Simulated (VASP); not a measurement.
# Ru: single point with PBE

The system is Ru.

```
Ru
1.0
     2.70580    0.00000    0.00000
    -1.35290    2.34329    0.00000
     0.00000    0.00000    4.28190
Ru
2
Cartesian
  0.0000 1.5622 1.0705
  1.3529 0.7811 3.2114
```

```json
{"Program": "VASP 6.6.1", "Task": "single point", "Functional": "PBE", "Potentials or basis": "VASP PAW PBE potentials, release 64 (Ru_pv)", "Cutoff": "500 eV", "k mesh": "11 × 11 × 6", "Occupations": "fermi-dirac, width 0.05 eV", "Spin": "no spin polarisation"}
```

| Quantity | Value |
| --- | --- |
| Pressure | 4.5 GPa |
| Band gap on the k mesh | zero (bands 14 and 15 overlap by 3.06 eV) |

Levels at points of the mesh, in eV from the Fermi level:
| k point | band 12 | band 13 | band 14 | band 15 | band 16 | band 17 |
| --- | --- | --- | --- | --- | --- | --- |
| (0.00, 0.00, 0.00) | -1.85 | -1.85 | -1.32 | -1.32 | 1.25 | 1.25 |
| (0.00, 0.00, 0.50) | -2.69 | -2.64 | -2.64 | 0.61 | 0.61 | 0.61 |

Run time: 27 s on 1 thread of Intel Xeon 8481C (shared host), peak memory 0.15 GiB.

Caveat: the cell stands under pressure.
